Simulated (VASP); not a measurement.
# Al (P6_3/mmc) in VASP: single point with r2SCAN

Aim: the single point of Al with r2SCAN.

Everything below comes from runs of VASP 6.6.1. Logs are shortened: lines on timing, memory, paths and dates and some standing lists are left out, and cuts for length are marked.

**1. The cell of the first run**

The structure is hexagonal, space group P6_3/mmc (No. 194). Conventional cell: a = 2.827 Å, b = 2.827 Å, c = 9.186 Å, α = 90.00°, β = 90.00°, γ = 120.00°. Within 3.7 Å of Al (site symmetry -3m) lie 12 Al at 2.82 to 2.83 Å. Al (site symmetry -6m2) has 12 Al at 2.82 to 2.83 Å within 3.7 Å.

This isn't the form of Al at room conditions, which is fcc.

**2. Single point, r2SCAN**

Input file POSCAR:

```
Al
1.0
    2.8270800000      0.0000000000      0.0000000000
   -1.4135400000      2.4483200000      0.0000000000
    0.0000000000      0.0000000000      9.1859900000
Al
4
Direct
    0.0000000000      0.0000000000      0.0000000000
    0.3333333333      0.6666666667      0.2500000000
    0.0000000000      0.0000000000      0.5000000000
    0.6666666667      0.3333333333      0.7500000000
```

Input file INCAR.step1:

```
PREC = Accurate
ENCUT = 550
ISMEAR = 1
SIGMA = 0.15
LREAL = F
LASPH = T
NELM = 120
NBANDS = 14
GGA = PE
ALGO = Normal
EDIFF = 1E-5
LWAVE = T
LCHARG = F
GGA_COMPAT = F
```

Input file INCAR.step2:

```
PREC = Accurate
ENCUT = 550
EDIFF = 1E-6
ISMEAR = 1
SIGMA = 0.15
LREAL = F
LASPH = T
NELM = 120
ALGO = Normal
ISIF = 2
LWAVE = F
LCHARG = F
METAGGA = R2SCAN
LMIXTAU = T
NBANDS = 14
ISTART = 1
GGA_COMPAT = F
```

Input file KPOINTS:

```
regular mesh
0
Gamma
  9 9 3
```

Potentials or basis: VASP PAW PBE potentials, release 64 (Al).

Started as:

```bash
$ cat potpaw_PBE.64/Al/POTCAR > POTCAR
$ cp INCAR.step1 INCAR
$ mpirun -np 1 vasp_std > vasp.out
$ cp INCAR.step2 INCAR
$ mpirun -np 1 vasp_std > vasp.out
```

OUTCAR:

```text
PREC = Accurate
   ENCUT = 550
   EDIFF = 1E-6
   ISMEAR = 1
   LREAL = F
   LASPH = T
   NELM = 120
   ISIF = 2
   METAGGA = R2SCAN
   ISTART = 1

 ion  position               nearest neighbor table
   1  0.000  0.000  0.000-   2 2.82   4 2.82   4 2.82   2 2.82   4 2.82   2 2.82
   2  0.333  0.667  0.250-   1 2.82   3 2.82   1 2.82   3 2.82   1 2.82   3 2.82
   3  0.000  0.000  0.500-   2 2.82   4 2.82   4 2.82   2 2.82   4 2.82   2 2.82
   4  0.667  0.333  0.750-   1 2.82   3 2.82   1 2.82   3 2.82   1 2.82   3 2.82

  LATTYP: Found a hexagonal cell.
 ALAT       =     2.8270800000
 C/A-ratio  =     3.2492854818

  Lattice vectors:

 A1 = (   2.8270800000,   0.0000000000,   0.0000000000)
 A2 = (  -1.4135400000,   2.4483200000,   0.0000000000)
 A3 = (   0.0000000000,   0.0000000000,   9.1859900000)

Analysis of symmetry for initial positions (statically):
=====================================================================
 Subroutine PRICEL returns:
 Original cell was already a primitive cell.

 Routine SETGRP: Setting up the symmetry group for a
 hexagonal supercell.

 Subroutine GETGRP returns: Found 24 space group operations
 (whereof 12 operations were pure point group operations)
 out of a pool of 24 trial point group operations.

The static configuration has the point symmetry D_3d.
 The point group associated with its full space group is D_6h.

Analysis of symmetry for dynamics (positions and initial velocities):
=====================================================================
 Subroutine PRICEL returns:
 Original cell was already a primitive cell.

 Routine SETGRP: Setting up the symmetry group for a
 hexagonal supercell.

 Subroutine GETGRP returns: Found 24 space group operations
 (whereof 12 operations were pure point group operations)
 out of a pool of 24 trial point group operations.

The dynamic configuration has the point symmetry D_3d.
 The point group associated with its full space group is D_6h.

 Subroutine INISYM returns: Found 24 space group operations
 (whereof 12 operations are pure point group operations),
 and found     1 'primitive' translations

----------------------------------------------------------------------------------------

                                     Primitive cell

  volume of cell :      63.5817

  direct lattice vectors                    reciprocal lattice vectors
     2.827080000  0.000000000  0.000000000     0.353721861  0.204221670  0.000000000
    -1.413540000  2.448320000  0.000000000     0.000000000  0.408443341  0.000000000
[... 102 lines left out ...]
   EFERMI =   0.00;   METHOD = LEGACY
   ISMEAR =     1;   SIGMA  =   0.15  broadening in eV -4-tet -1-fermi 0-gaus
   EFERMI_NEDOS =   21; number of points for ismear=-14 and -15
   IALGO  =     38    algorithm
   IMIX   =      4    mixing-type and parameters
     AMIX     =   0.40;   BMIX     =  1.00
     AMIX_MAG =   1.60;   BMIX_MAG =  1.00
  volume/ion in A,a.u.               =      15.90       107.27
  Fermi-wavevector in a.u.,A,eV,Ry     =   0.939055  1.774557 11.997955  0.881825
  Thomas-Fermi vector in A             =   2.066329
   LORBIT       =      0    0 simple, 1 ext, 2 COOP (PROOUT), +10 PAW based schemes
   METAGGA = R2SCAN    functional components
   LHFCALC =     F    Hartree Fock is set to
   AEXX    =    0.0000 exact exchange contribution
   IVDW    =     0    specifies the selected vdW correction
   LEPSILON=     F    determine dielectric tensor
   LRPA    =     F    only Hartree local field effects (RPA)
 non-spin polarized calculation
 Methfessel and Paxton  Order N= 1 SIGMA  =   0.15
  energy-cutoff  :      550.00
  volume of cell :       63.58
 maximum number of plane-waves:      1907
 NGX is ok and might be reduce to    24

 number of electron      12.0000000 magnetization

 Free energy of the ion-electron system (eV)
  ---------------------------------------------------
  ext. energy  EPLUGINS =         0.00000000
  ---------------------------------------------------
  free energy    TOTEN  =       -26.88090162 eV

  energy without entropy =      -26.88095520  energy(sigma->0) =      -26.88091948

 E-fermi :   8.2968     XC(G=0): -11.0493

 val. band max:        8.2509902336   @ k =   0.3333   0.2222   0.3333
 cond. band min:       8.3362342040   @ k =   0.3333   0.3333   0.3333
 fundamental gap:      0.0852439704
 Fermi energy:         8.2967658920

 k-point     1 :       0.0000    0.0000    0.0000
  band No.  band energies     occupation
      1      -3.6981      2.00000
      2      -1.8543      2.00000
      3      -1.8388      2.00000
      4       3.2873      2.00000
      5       3.8926      2.00000
      6      12.2536      0.00000
      7      12.2590      0.00000
      8      20.0294      0.00000
      9      20.0294      0.00000
     10      20.1442      0.00000
     11      20.1442      0.00000
     12      21.1026      0.00000
     13      21.1026      0.00000
     14      21.2610      0.00000
[... 377 lines left out ...]
      1       4.8901      2.00000
      2       4.9488      2.00000
      3       4.9488      2.00000
      4       5.3576      2.00000
      5       5.5388      2.00000
      6       5.5388      2.00000
      7       7.8165      2.00006
      8       7.8165      2.00006
      9       8.3362      0.57129
     10       9.8243     -0.00000
     11      10.1222     -0.00000
     12      10.1223     -0.00000
     13      14.3856      0.00000
     14      14.3856      0.00000

------------------------ aborting loop because EDIFF is reached ----------------------------------------

  FORCE on cell =-STRESS in cart. coord.  units (eV):
  Direction    XX          YY          ZZ          XY          YZ          ZX
  --------------------------------------------------------------------------------------
  -------------------------------------------------------------------------------------
  Total       -0.5831472     -0.5831457      0.8833874      0.0000000      0.0000000      0.0000000
  in kB      -14.6945575    -14.6945203     22.2602232      0.0000000      0.0000000      0.0000000
  external PRESSURE =      -2.3762849 kB  Pullay stress =       0.0000000 kB

 VOLUME and BASIS-vectors are now :
 -----------------------------------------------------------------------------
  energy-cutoff  :      550.00
  volume of cell :       63.58
      direct lattice vectors                 reciprocal lattice vectors
     2.827080000  0.000000000  0.000000000     0.353721861  0.204221670  0.000000000
    -1.413540000  2.448320000  0.000000000     0.000000000  0.408443341  0.000000000
     0.000000000  0.000000000  9.185990000     0.000000000  0.000000000  0.108861429

 POSITION                                       TOTAL-FORCE (eV/Angst)
 -----------------------------------------------------------------------------------
      0.00000      0.00000      0.00000         0.000000     -0.000000     -0.000000
     -0.00000      1.63221      2.29650        -0.000000     -0.000000     -0.000000
      0.00000      0.00000      4.59300         0.000000     -0.000000     -0.000000
      1.41354      0.81611      6.88949        -0.000000      0.000000      0.000000
 -----------------------------------------------------------------------------------
    total drift:                               -0.000000      0.000000      0.000000

  FREE ENERGIE OF THE ION-ELECTRON SYSTEM (eV)
  ---------------------------------------------------
  free  energy   TOTEN  =       -26.8809016198 eV

  energy  without entropy=      -26.8809552028  energy(sigma->0) =      -26.88091948
```

OUTCAR.step1:

```text
PREC = Accurate
   ENCUT = 550
   ISMEAR = 1
   LREAL = F
[... 637 lines left out ...]
      0.00000      0.00000      0.00000        -0.000000      0.000000      0.000000
     -0.00000      1.63221      2.29650         0.000000      0.000000     -0.000000
      0.00000      0.00000      4.59300        -0.000000      0.000000      0.000000
      1.41354      0.81611      6.88949        -0.000000     -0.000000     -0.000000
 -----------------------------------------------------------------------------------
    total drift:                               -0.000000      0.000000      0.000000

  FREE ENERGIE OF THE ION-ELECTRON SYSTEM (eV)
  ---------------------------------------------------
  free  energy   TOTEN  =       -14.8886141019 eV

  energy  without entropy=      -14.8858866265  energy(sigma->0) =      -14.88770494
```

It took 82 s on 1 thread of Intel Xeon 8481C, shared host; peak memory 0.19 GiB.

Results:

```
Free energy            : -26.8809 eV
Pressure               : -0.2 GPa
Band gap on the k mesh : zero (bands 6 and 7 overlap by 5.70 eV)
```

Stress tensor (GPa, compression positive):
```
-1.47  0.00  0.00
 0.00 -1.47  0.00
 0.00  0.00  2.23
```

Caveat: the PAW data sets were made with another functional, which shifts forces and pressure a little.

The gap in the log of VASP goes by the Fermi energy; the results here count the filled bands.